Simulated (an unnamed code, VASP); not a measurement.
One calculation of GdSc2F3, two programs

```xyz
6
Lattice="6.0805 0.0000 0.0000 -3.0402 5.2659 0.0000 0.0000 0.0000 4.2379" Properties=species:S:1:pos:R:3 pbc="T T T"
Gd    0.0000    0.0000    0.0000
Sc    0.0000    3.5106    2.1190
Sc    3.0402    1.7553    2.1190
F     0.0000    3.5106    0.0000
F     3.0402    1.7553    0.0000
F     0.0000    0.0000    2.1190
```

Alike in both runs: functional PBE; k mesh 6 × 6 × 2; occupations gaussian, width 0.1 eV; collinear spin.

The unnamed code relaxed the structure, and its values are those at the end. VASP's run is a single point on that final structure, the one shown.

|  | VASP | unnamed code |
| --- | --- | --- |
| version | VASP 6.6.1 | unnamed code |
| potentials or method | VASP PAW PBE potentials, release 64 (Gd, Sc_sv, F) | scalar-relativistic, plane waves, PAW |
| plane-wave cutoff (eV) | 520 | 420 |
| valence electrons in the cell | 61 | 61 |

```csv
,VASP,unnamed code,unnamed code less VASP
gap on the k mesh at the Fermi level (eV),none,none,-
pressure (GPa),0.2,0.2,-0.06
net moment per atom (μB),1.01,1.00,-0.008
size of the moment on the site where the two differ most (μB),6.60,6.47,-0.126
```

Site moments also hang on the region over which each program counts them. A gap of «none» marks a metal or a gap that the smearing closes.

The k mesh is coarse, so the values compare programs but aren't converged. Spin-orbit coupling is off throughout.

How long it took:

- unnamed code: 6.2 min of wall time on 1 thread of an Intel Xeon Platinum 8259CL (Skylake/Cascade Lake), started by `dft run input.yaml --threads 1 --pin off --max-ram 2560MiB --backend cpu --events-out ev --progress --plain --runs-dir out`.

Each time is that of a single run on a shared host, so it is rough. The unnamed code's time covers its whole relaxation, of 26 steps. The unnamed code was a development build. These times show the scale of the cost.
